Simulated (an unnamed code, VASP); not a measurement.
CsTaSb2 in VASP and in the unnamed code

```
CELL_PARAMETERS angstrom
4.00654 0.00000 0.00000
-2.00327 3.46977 0.00000
0.00000 0.00000 18.39783
ATOMIC_POSITIONS crystal
Cs 0.33333 0.66667 0.75000
Cs 0.66667 0.33333 0.25000
Ta 0.00000 0.00000 0.50000
Ta 0.00000 0.00000 0.00000
Sb 0.33333 0.66667 0.40951
Sb 0.66667 0.33333 0.90951
Sb 0.66667 0.33333 0.59049
Sb 0.33333 0.66667 0.09049
```

Alike in both runs: functional PBE; k mesh 6 × 6 × 1; occupations gaussian, width 0.1 eV; no spin polarisation.

The unnamed code relaxed the structure, and its values are those at the end. VASP's run is a single point on that final structure, the one shown.

```csv
,VASP,unnamed code
version,VASP 6.6.1,unnamed code
potentials or method,"VASP PAW PBE potentials, release 64 (Cs_sv, Ta_pv, Sb)","scalar-relativistic, plane waves, PAW"
plane-wave cutoff (eV),520,420
valence electrons in the cell,60,104
```

|  | VASP | unnamed code | unnamed code less VASP |
| --- | --- | --- | --- |
| gap on the k mesh at the Fermi level (eV) | none | none | - |
| pressure (GPa) | 0.0 | 0.0 | -0.08 |

A gap of «none» marks a metal or a gap that the smearing closes. VASP's potentials hold 60 valence electrons a cell and the unnamed code's 104, so a difference there can come from the potentials and not from the codes.

Spin-orbit coupling is off throughout.

How long it took:

|  | VASP | unnamed code |
| --- | --- | --- |
| wall time | not given | 37 s |
| run on | 1 core | 1 thread |
| processor | Intel Xeon 6975P-C (Granite Rapids) | Arm Neoverse V1 |
| launch command | `mpirun -np 1 vasp_std > vasp.out` | `dft run input.yaml --threads 1 --pin off --max-ram 2560MiB --backend cpu --events-out ev --progress --plain --runs-dir out` |

Each run was timed once on a host shared with other jobs, which can slow it. The unnamed code's time covers its whole relaxation, of 5 steps. The unnamed code was a development build. These times show the scale of the cost.
